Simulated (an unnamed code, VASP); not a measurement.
One calculation of Ta2Si, two programs

```
Si Ta
1.0
     5.01794    0.00000    0.00000
     1.26544    4.85576    0.00000
     0.00000    0.00000   26.34560
Si Ta
6 12
Direct
  0.69791 0.69791 0.28468
  0.49651 0.49651 0.35859
  0.29512 0.29512 0.43251
  0.09373 0.09373 0.50643
  0.89233 0.89233 0.58034
  0.69094 0.69094 0.65426
  0.83676 0.16289 0.29753
  0.35766 0.03153 0.34574
  0.96150 0.63537 0.37145
  0.83014 0.15627 0.41966
  0.43397 0.76010 0.44536
  0.95487 0.62874 0.49357
  0.55871 0.23258 0.51928
  0.42735 0.75348 0.56749
  0.03118 0.35732 0.59319
  0.55209 0.22595 0.64141
  0.15592 0.82979 0.66711
  0.02456 0.35069 0.71532
```

Alike in both runs: task single point; functional PBEsol; k mesh 7 × 7 × 1; occupations gaussian, width 0.1 eV; no spin polarisation.

|  | VASP | unnamed code |
| --- | --- | --- |
| version | VASP 6.6.1 | unnamed code |
| potentials or method | VASP PAW PBE potentials, release 64 (Si, Ta_pv) | scalar-relativistic, plane waves, PAW |
| plane-wave cutoff (eV) | 400 | 420 |
| valence electrons in the cell | 156 | 180 |

The unnamed code gave:

* gap on the k mesh at the Fermi level (eV): none
* rms of the force components (eV/Å): 0.639

Estimate VASP's values.

gap on the k mesh at the Fermi level (eV): none; rms of the force components (eV/Å): 0.640.

VASP's potentials were made for PBE, not for PBEsol. A gap of «none» marks a metal or a gap that the smearing closes. VASP's potentials hold 156 valence electrons a cell and the unnamed code's 180, so a difference there can come from the potentials and not from the codes. The unnamed code's warnings: xc potential rough in thin density.

Spin-orbit coupling is off throughout.

How long it took:

- unnamed code: 114 s of wall time on 4 threads of an Arm Neoverse V1, started by `dft run input.yaml --threads 4 --pin off --max-ram 9216MiB --backend cpu --events-out ev --progress --plain --runs-dir out`.

Each time is that of a single run on a shared host, so it is rough. A run may also have computed things that aren't shown. The unnamed code was a development build.
